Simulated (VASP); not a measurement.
# Nb (a cell with a defect) in VASP: single point with PBE

Aim: the single point of Nb (a cell with a defect) with PBE.

Program: VASP 6.6.1. These are calculated values, not measurements. Logs are shortened: lines on timing, memory, paths and dates and some standing lists are left out, and cuts for length are marked.

### 1 The cell of the first run

The cell holds a defect, 17 atoms: a = 6.600 Å, b = 6.600 Å, c = 6.600 Å, α = 90.00°, β = 90.00°, γ = 90.00°.

### 2 Single point, PBE

INCAR

```
PREC     = Accurate       # precision mode
ENCUT    = 520            # plane-wave cutoff, eV
EDIFF    = 1E-6           # SCF threshold, eV
ISMEAR   = -1             # smearing method
SIGMA    = 0.15           # smearing width, eV
LREAL    = Auto         
LASPH    = True           # aspherical terms in the spheres
NELM     = 100            # most SCF steps
ALGO     = Normal         # electronic algorithm
ISIF     = 2              # what is computed and relaxed
LWAVE    = False          # write WAVECAR
LCHARG   = False          # write CHGCAR
GGA      = PE             # functional
NBANDS   = 124            # bands
```

KPOINTS

```
Automatic mesh
0
Gamma
  2 2 2
```

POSCAR

```
Nb
1.0
    6.6000000000      0.0000000000      0.0000000000
    0.0000000000      6.6000000000      0.0000000000
    0.0000000000      0.0000000000      6.6000000000
Nb
17
Direct
   -0.0166212121     -0.0012121212      0.0474545455
    0.5001060606     -0.0224696970      0.0547272727
   -0.0521515152      0.4843484848      0.0373636364
    0.0120151515     -0.0124090909      0.5499848485
    0.3069242424      0.1669242424      0.2496515152
    0.4853030303      0.4903333333      0.0446515152
    0.5313484848     -0.0100757576      0.5552424242
    0.7535909091      0.2190757576      0.3116666667
    0.0930909091      0.3778939394      0.4048787879
    0.2106060606      0.7581212121      0.2874848485
    0.2488787879      0.2488939394      0.7762727273
    0.5101060606      0.4817272727      0.5199242424
    0.7510000000      0.7556515152      0.2566666667
    0.7642121212      0.1949848485      0.7916666667
    0.2329242424      0.7502424242      0.8017272727
    0.7130303030      0.7745909091      0.8306515152
   -0.0916363636      0.5926363636      0.6248333333
```

Potentials or basis: VASP PAW PBE potentials, release 64 (Nb_sv).

Command:

```
$ cat potpaw_PBE.64/Nb_sv/POTCAR > POTCAR
$ mpirun -np 1 vasp_std > vasp.out
```

OUTCAR:

```text
PREC = Accurate
   ENCUT = 520
   EDIFF = 1E-6
   ISMEAR = -1
   LREAL = Auto
   LASPH = True
   NELM = 100
   ISIF = 2
   GGA = PE

 ion  position               nearest neighbor table
   1  0.983  0.999  0.047-  14 2.57  13 2.61  10 2.70  16 2.72   8 2.73   5 2.75  15 2.83  11 3.00

   2  0.500  0.978  0.055-   5 2.20  16 2.44  13 2.58  10 2.85  14 2.85  15 2.85   8 2.87
   3  0.948  0.484  0.037-  13 2.64   9 2.70  14 2.78  16 2.82   8 2.83  17 2.83  10 3.00  15 3.01

   4  0.012  0.988  0.550-  10 2.65  14 2.66  15 2.71  17 2.74  11 2.77   8 2.78   9 2.80  13 3.01
                             5 3.02
   5  0.307  0.167  0.250-   2 2.20   9 2.23   1 2.75   7 2.76  10 2.78   6 2.79   8 3.00   4 3.02

   6  0.485  0.490  0.045-   5 2.79  16 2.79  13 2.85  11 2.85  15 2.88  10 3.00
   7  0.531  0.990  0.555-  14 2.57  16 2.60   8 2.65   5 2.76  13 2.89  11 2.92  15 3.00
   8  0.754  0.219  0.312-   9 2.55   7 2.65   1 2.73  12 2.73   4 2.78   3 2.83   2 2.87   5 3.00

   9  0.093  0.378  0.405-   5 2.23  17 2.37   8 2.55   3 2.70  10 2.74  11 2.79   4 2.80  12 2.94

  10  0.211  0.758  0.287-   4 2.65   1 2.70   9 2.74   5 2.78   2 2.85   6 3.00   3 3.00  13 3.04

  11  0.249  0.249  0.776-   4 2.77   9 2.79   6 2.85  12 2.86   7 2.92   1 3.00
  12  0.510  0.482  0.520-   8 2.73  17 2.82  11 2.86   9 2.94  13 2.97
  13  0.751  0.756  0.257-   2 2.58   1 2.61   3 2.64  16 2.83   6 2.85  17 2.85   7 2.89  12 2.97
                             4 3.01  10 3.04
  14  0.764  0.195  0.792-   1 2.57   7 2.57   4 2.66   3 2.78  16 2.81   2 2.85  17 3.00
  15  0.233  0.750  0.802-  17 2.65   4 2.71   1 2.83   2 2.85   6 2.88   7 3.00   3 3.01
  16  0.713  0.775  0.831-  17 2.22   2 2.44   7 2.60   1 2.72   6 2.79  14 2.81   3 2.82  13 2.83

  17  0.908  0.593  0.625-  16 2.22   9 2.37  15 2.65   4 2.74  12 2.82   3 2.83  13 2.85  14 3.00

  LATTYP: Found a simple cubic cell.
 ALAT       =     6.6000000000

  Lattice vectors:

 A1 = (   6.6000000000,   0.0000000000,   0.0000000000)
 A2 = (   0.0000000000,   6.6000000000,   0.0000000000)
 A3 = (   0.0000000000,   0.0000000000,   6.6000000000)

Analysis of symmetry for initial positions (statically):
=====================================================================
 Subroutine PRICEL returns:
 Original cell was already a primitive cell.

 Routine SETGRP: Setting up the symmetry group for a
 simple cubic supercell.

 Subroutine GETGRP returns: Found  1 space group operations
 (whereof  1 operations were pure point group operations)
 out of a pool of 48 trial point group operations.

The static configuration has the point symmetry C_1 .

Analysis of symmetry for dynamics (positions and initial velocities):
=====================================================================
 Subroutine PRICEL returns:
 Original cell was already a primitive cell.

 Routine SETGRP: Setting up the symmetry group for a
 simple cubic supercell.

 Subroutine GETGRP returns: Found  1 space group operations
 (whereof  1 operations were pure point group operations)
 out of a pool of 48 trial point group operations.

The dynamic configuration has the point symmetry C_1 .

 Subroutine INISYM returns: Found  1 space group operations
 (whereof  1 operations are pure point group operations),
 and found     1 'primitive' translations

----------------------------------------------------------------------------------------

                                     Primitive cell

  volume of cell :     287.4960

  direct lattice vectors                    reciprocal lattice vectors
     6.600000000  0.000000000  0.000000000     0.151515152  0.000000000  0.000000000
     0.000000000  6.600000000  0.000000000     0.000000000  0.151515152  0.000000000
     0.000000000  0.000000000  6.600000000     0.000000000  0.000000000  0.151515152

  length of vectors
     6.600000000  6.600000000  6.600000000     0.151515152  0.151515152  0.151515152

  position of ions in fractional coordinates (direct lattice)
     0.983378788  0.998787879  0.047454546
     0.500106061  0.977530303  0.054727273
     0.947848485  0.484348485  0.037363636
     0.012015152  0.987590909  0.549984849
     0.306924242  0.166924242  0.249651515
     0.485303030  0.490333333  0.044651515
[... 9 lines left out ...]
     0.713030303  0.774590909  0.830651515
     0.908363636  0.592636364  0.624833333

  ion indices of the primitive-cell ions
   primitive index   ion index
                 1           1
                 2           2
                 3           3
                 4           4
                 5           5
                 6           6
[... 9 lines left out ...]
                16          16
                17          17

----------------------------------------------------------------------------------------

 KPOINTS: Automatic mesh

Automatic generation of k-mesh.
 Grid dimensions read from file:
 generate k-points for:    2    2    2

 Generating k-lattice:

  Cartesian coordinates                     Fractional coordinates (reciprocal lattice)
     0.075757576  0.000000000  0.000000000     0.500000000  0.000000000  0.000000000
     0.000000000  0.075757576  0.000000000     0.000000000  0.500000000  0.000000000
     0.000000000  0.000000000  0.075757576     0.000000000  0.000000000  0.500000000

  Length of vectors
     0.075757576  0.075757576  0.075757576

  Shift w.r.t. Gamma in fractional coordinates (k-lattice)
     0.000000000  0.000000000  0.000000000

 Subroutine IBZKPT returns following result:
 ===========================================

 Found      8 irreducible k-points:

 Following reciprocal coordinates:
            Coordinates               Weight
  0.000000  0.000000  0.000000      1.000000
  0.500000  0.000000  0.000000      1.000000
  0.000000  0.500000  0.000000      1.000000
  0.000000  0.000000  0.500000      1.000000
  0.500000  0.500000  0.000000      1.000000
  0.000000  0.500000  0.500000      1.000000
  0.500000  0.000000  0.500000      1.000000
  0.500000  0.500000  0.500000      1.000000
   k-points           NKPTS =      8   k-points in BZ     NKDIM =      8   number of bands    NBANDS=    124
   number of dos      NEDOS =    301   number of ions     NIONS =     17
   total plane-waves  NPLWV = 125000
   dimension x,y,z NGX =    50 NGY =   50 NGZ =   50
   dimension x,y,z NGXF=   100 NGYF=  100 NGZF=  100
   ions per type =              17
   NGX,Y,Z   is equivalent  to a cutoff of  12.59, 12.59, 12.59 a.u.
   NGXF,Y,Z  is equivalent  to a cutoff of  25.19, 25.19, 25.19 a.u.
 SYSTEM =  unknown system
   PREC   = accura    normal or accurate (medium, high low for compatibility)
   ISTART =      0    job   : 0-new  1-cont  2-samecut
   ICHARG =      2    charge: 1-file 2-atom 10-const
   ISPIN  =      1    spin polarized calculation?
   LNONCOLLINEAR =      F non collinear calculations
   LSORBIT =      F    spin-orbit coupling
   LASPH  =      T    aspherical Exc in radial PAW
   ENCUT  =  520.0 eV  38.22 Ry    6.18 a.u.  12.27 12.27 12.27*2*pi/ulx,y,z
   NELM   =    100;   NELMIN=  2; NELMDL= -5     # of ELM steps
   EDIFF  = 0.1E-05   stopping-criterion for ELM
   LREAL  =      T    real-space projection
   EDIFFG = 0.1E-04   stopping-criterion for IOM
   NSW    =      0    number of steps for IOM
   IBRION =     -1    ionic relax: 0-MD 1-quasi-New 2-CG
   NFREE  =      0    steps in history (QN), initial steepest desc. (CG)
   ISIF   =      2    stress and relaxation
   ISYM   =      2    0-nonsym 1-usesym 2-fastsym
   POTIM  = 0.5000    time-step for ionic-motion
   TEBEG  =    0.0;   TEEND  =   0.0 temperature during run
   PSTRESS=    0.0 pullay stress
   NELECT =     221.0000    total number of electrons
   NUPDOWN=      -1.0000    fix difference up-down
   EMIN   =  10.00;   EMAX   =-10.00  energy-range for DOS
   EFERMI =   0.00;   METHOD = LEGACY
   ISMEAR =    -1;   SIGMA  =   0.15  broadening in eV -4-tet -1-fermi 0-gaus
   EFERMI_NEDOS =   21; number of points for ismear=-14 and -15
   IALGO  =     38    algorithm
   IMIX   =      4    mixing-type and parameters
     AMIX     =   0.40;   BMIX     =  1.00
     AMIX_MAG =   1.60;   BMIX_MAG =  1.00
  volume/ion in A,a.u.               =      16.91       114.12
  Fermi-wavevector in a.u.,A,eV,Ry     =   1.499668  2.833961 30.599539  2.249003
  Thomas-Fermi vector in A             =   2.611268
   LORBIT       =      0    0 simple, 1 ext, 2 COOP (PROOUT), +10 PAW based schemes
   GGA     = PE    functional components
   LHFCALC =     F    Hartree Fock is set to
   AEXX    =    0.0000 exact exchange contribution
   IVDW    =     0    specifies the selected vdW correction
   LEPSILON=     F    determine dielectric tensor
   LRPA    =     F    only Hartree local field effects (RPA)
 non-spin polarized calculation
  energy-cutoff  :      520.00
  volume of cell :      287.50
 maximum number of plane-waves:      7809
 NGX is ok and might be reduce to    50

 number of electron     221.0000004 magnetization

 Free energy of the ion-electron system (eV)
  ---------------------------------------------------
  ext. energy  EPLUGINS =         0.00000000
  ---------------------------------------------------
  free energy    TOTEN  =      -165.05571097 eV

  energy without entropy =     -163.77987172  energy(sigma->0) =     -164.41779135

 E-fermi :  12.2991     XC(G=0): -12.7736

 val. band max:       12.2969458332   @ k =   0.0000   0.0000   0.0000
 cond. band min:      12.3014332765   @ k =   0.0000   0.5000   0.5000
 fundamental gap:      0.0044874433
 Fermi energy:        12.2991365087

 k-point     1 :       0.0000    0.0000    0.0000
  band No.  band energies     occupation
      1     -42.5750      2.00000
      2     -42.2979      2.00000
      3     -42.2421      2.00000
      4     -42.2090      2.00000
      5     -42.1741      2.00000
      6     -42.1257      2.00000
[... 114 lines left out ...]
    121      13.9385      0.00004
    122      14.0798      0.00001

 k-point     2 :       0.5000    0.0000    0.0000
  band No.  band energies     occupation
      1     -42.5101      2.00000
      2     -42.4158      2.00000
      3     -42.2541      2.00000
      4     -42.2066      2.00000
      5     -42.1697      2.00000
      6     -42.1339      2.00000
[... 748 lines left out ...]
      5     -42.1844      2.00000
      6     -42.1494      2.00000
[... 114 lines left out ...]
    121      13.9385      0.00004
    122      14.0129      0.00002
 [bands above 122 left out]

------------------------ aborting loop because EDIFF is reached ----------------------------------------

  FORCE on cell =-STRESS in cart. coord.  units (eV):
  Direction    XX          YY          ZZ          XY          YZ          ZX
  --------------------------------------------------------------------------------------
  -------------------------------------------------------------------------------------
  Total       41.4169947     46.2612255     40.6395580    -10.5123695      8.9482838     -7.2137806
  in kB      230.8114547    257.8077146    226.4789023    -58.5840500     49.8676065    -40.2014488
  external PRESSURE =     238.3660238 kB  Pullay stress =       0.0000000 kB

 VOLUME and BASIS-vectors are now :
 -----------------------------------------------------------------------------
  energy-cutoff  :      520.00
  volume of cell :      287.50
      direct lattice vectors                 reciprocal lattice vectors
     6.600000000  0.000000000  0.000000000     0.151515152  0.000000000  0.000000000
     0.000000000  6.600000000  0.000000000     0.000000000  0.151515152  0.000000000
     0.000000000  0.000000000  6.600000000     0.000000000  0.000000000  0.151515152

 POSITION                                       TOTAL-FORCE (eV/Angst)
 -----------------------------------------------------------------------------------
      6.49030      6.59200      0.31320         1.643319     -0.052797     -0.272718
      3.30070      6.45170      0.36120         0.239143     -0.561121     -2.897280
      6.25580      3.19670      0.24660         2.222423     -0.060169     -0.762840
      0.07930      6.51810      3.62990        -0.005015      0.035521     -0.098255
      2.02570      1.10170      1.64770         0.135313      1.334968      1.010977
      3.20300      3.23620      0.29470        -0.998551     -0.820665     -0.309108
[... 9 lines left out ...]
      4.70600      5.11230      5.48230        -1.407277     -0.238109      0.451156
      5.99520      3.91140      4.12390         0.694347     -2.440935     -1.335686
 -----------------------------------------------------------------------------------
    total drift:                               -0.001991     -0.003714      0.002021

  FREE ENERGIE OF THE ION-ELECTRON SYSTEM (eV)
  ---------------------------------------------------
  free  energy   TOTEN  =      -165.0557109711 eV

  energy  without entropy=     -163.7798717207  energy(sigma->0) =     -164.41779135
```

It took 10 min on 1 thread of Intel Xeon Platinum 8559C (Emerald Rapids), shared host; peak memory 0.45 GiB.

What came out:

* Free energy: -165.0557 eV
* Pressure: 23.8 GPa
* Largest force: 3.924 eV/Å
* Band gap on the k mesh: zero (an odd number of electrons rules out a gap without spin polarisation)

Forces in eV/Å, atoms in the order of the input:
```
Nb   1.643 -0.053 -0.273
Nb   0.239 -0.561 -2.897
Nb   2.222 -0.060 -0.763
Nb  -0.005  0.036 -0.098
Nb   0.135  1.335  1.011
Nb  -0.999 -0.821 -0.309
Nb  -1.745 -1.245 -0.722
Nb  -1.731  0.713 -1.214
Nb   0.062  2.432  1.099
Nb   1.799 -1.232  0.358
Nb   0.506  0.096  1.167
Nb  -0.902  0.787  0.927
Nb  -0.798 -1.819  2.915
Nb  -0.963  3.804  0.023
Nb   1.248 -0.732 -0.339
Nb  -1.407 -0.238  0.451
Nb   0.694 -2.441 -1.336
```

Stress tensor (GPa, compression positive):
```
23.08 -5.86 -4.02
-5.86 25.78  4.99
-4.02  4.99 22.65
```

Levels at points of the mesh, in eV from the Fermi level:
```
           k point  band 106  band 107  band 108  band 109  band 110  band 111  band 112  band 113  band 114  band 115
(0.00, 0.00, 0.00)     -0.10      0.00      0.12      0.14      0.21      0.32      0.39      0.62      0.70      1.02
(0.50, 0.00, 0.00)     -0.32     -0.25     -0.20     -0.10      0.06      0.11      0.21      0.32      0.35      0.37
(0.00, 0.50, 0.00)     -0.40     -0.28     -0.21     -0.11     -0.02      0.08      0.18      0.27      0.35      0.42
(0.00, 0.00, 0.50)     -0.33     -0.28     -0.20     -0.05      0.06      0.10      0.14      0.25      0.33      0.52
(0.50, 0.50, 0.00)     -0.68     -0.56     -0.45     -0.33     -0.28     -0.26      0.12      0.14      0.23      0.36
(0.00, 0.50, 0.50)     -0.71     -0.54     -0.41     -0.33     -0.21     -0.17      0.00      0.11      0.28      0.36
(0.50, 0.00, 0.50)     -0.66     -0.49     -0.41     -0.32     -0.26     -0.21     -0.09      0.15      0.22      0.36
(0.50, 0.50, 0.50)     -1.19     -1.11     -1.08     -1.03     -0.85     -0.82     -0.78     -0.55     -0.46      0.11
```

Caveat: the k points lie up to 0.48 Å⁻¹ apart, too coarse for converged energies and pressures of a metal.
